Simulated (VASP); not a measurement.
Input of a VASP 6.6.1 run:

File POSCAR:

```
BaCaHfSnO6
1.0
    0.0000000000      4.1403000000      4.1403000000
    4.1403000000      0.0000000000      4.1403000000
    4.1403000000      4.1403000000      0.0000000000
Ba Ca Hf Sn O
1 1 1 1 6
Direct
    0.2500000000      0.2500000000      0.2500000000
    0.7500000000      0.7500000000      0.7500000000
    0.0000000000      0.0000000000      0.0000000000
    0.5000000000      0.5000000000      0.5000000000
    0.7501600000      0.2498400000      0.2498400000
    0.2498400000      0.7501600000      0.7501600000
    0.7501600000      0.7501600000      0.2498400000
    0.2498400000      0.2498400000      0.7501600000
    0.2498400000      0.7501600000      0.2498400000
    0.7501600000      0.2498400000      0.7501600000
```

The input INCAR.step1:

```
SYSTEM = BaCaHfSnO6
PREC = Accurate ; ENCUT = 660
ISMEAR = 0 ; SIGMA = 0.01
LREAL = .False. ; LASPH = .True.
NELM = 120 ; NBANDS = 51
GGA = PE ; ALGO = Normal
EDIFF = 1E-5 ; LWAVE = .True.
LCHARG = .False. ; GGA_COMPAT = .False.
```

File INCAR.step2:

```
SYSTEM = BaCaHfSnO6
PREC = Accurate ; ENCUT = 660
EDIFF = 1E-6 ; ISMEAR = 0
SIGMA = 0.01 ; LREAL = .False.
LASPH = .True. ; NELM = 120
ALGO = Normal ; ISIF = 2
LWAVE = .False. ; LCHARG = .False.
METAGGA = R2SCAN ; LMIXTAU = .True.
NBANDS = 51 ; ISTART = 1
GGA_COMPAT = .False.
```

KPOINTS

```
regular mesh
0
Gamma
  4 4 4
  0 0 0
```

Potentials or basis: VASP PAW PBE potentials, release 64 (Ba_sv, Ca_sv, Hf_pv, Sn_d, O).

Command:

```bash
$ cat potpaw_PBE.64/Ba_sv/POTCAR potpaw_PBE.64/Ca_sv/POTCAR potpaw_PBE.64/Hf_pv/POTCAR potpaw_PBE.64/Sn_d/POTCAR potpaw_PBE.64/O/POTCAR > POTCAR
$ cp INCAR.step1 INCAR
$ mpirun -np 1 vasp_std > vasp.out
$ cp INCAR.step2 INCAR
$ mpirun -np 1 vasp_std > vasp.out
```

Task: Predict the largest force.

Result: 0.079 eV/Å.

Task: Estimate the band gap on the k mesh.

Result: 4.34 eV.

Task: What does it give for the pressure?

Result: -4.5 GPa.

Forces in eV/Å, atoms in the order of the input:
```
Ba   0.000  0.000  0.000
Ca   0.000  0.000  0.000
Hf   0.000  0.000  0.000
Sn   0.000  0.000  0.000
O    0.079  0.000  0.000
O   -0.079  0.000  0.000
O    0.000  0.000 -0.079
O    0.000  0.000  0.079
O    0.000  0.079  0.000
O    0.000 -0.079  0.000
```

Caveat: the cell stands under tension; the PAW data sets were made with another functional, which shifts forces and pressure a little; spin-orbit coupling is left out, which moves the levels of the heavy elements.

Time and hardware: the r2SCAN single point behind this (10 atoms in its input) took 14 min of wall time on one MPI rank of Intel Xeon (Emerald Rapids). The host was shared with other jobs, which can slow a run.
